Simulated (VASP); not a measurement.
Write the native input for VASP 6.6.1 that does the following.

```yaml
Task: single point
Functional: PBE
Potentials_or_basis: VASP PAW PBE potentials, release 64 (Ni)
Cutoff: 520 eV
k_mesh: 8 × 13 × 10
Occupations: fermi-dirac, width 0.05 eV
Spin: no spin polarisation
Dipole_correction: no
Further_INCAR_settings: ALGO = Normal; EDIFF = 1e-07; NBANDS = 17; ISYM = 0
```

The structure of Ni lies in POSCAR:

```
Ni
1.0
   -1.7680500000     -3.5361000000     -1.7680500000
   -1.7680500000      0.0000000000     -1.7680500000
    1.7680500000      0.0000000000     -1.7680500000
Ni
2
Direct
    0.0000000000      0.0000000000      0.0000000000
    0.5000000000      0.0000000000      0.5000000000
```

The input as run:

INCAR

```
PREC = Accurate
ENCUT = 520
EDIFF = 1E-7
ISMEAR = -1
SIGMA = 0.05
LREAL = False
LASPH = True
NELM = 60
ALGO = Normal
ISIF = 2
LWAVE = False
LCHARG = True
GGA = PE
LELF = True
LVHAR = True
ISYM = 0
NBANDS = 17
```

KPOINTS

```
Automatic mesh
0
Gamma
  8 13 10
```

Potentials or basis: VASP PAW PBE potentials, release 64 (Ni).

Command:

```console
$ cat potpaw_PBE.64/Ni/POTCAR > POTCAR
$ mpirun -np 1 vasp_std > vasp.out
```

Results of the run:

| Item | Value |
| --- | --- |
| Pressure | -3.9 GPa |
| Band gap on the k mesh | zero (bands 10 and 11 overlap by 0.69 eV) |

Caveat: the cell stands under tension; the run has no spin polarisation.

Wall time 3.5 min on 1 thread of Intel Xeon 8259CL, on a shared host, peak memory 0.27 GiB.
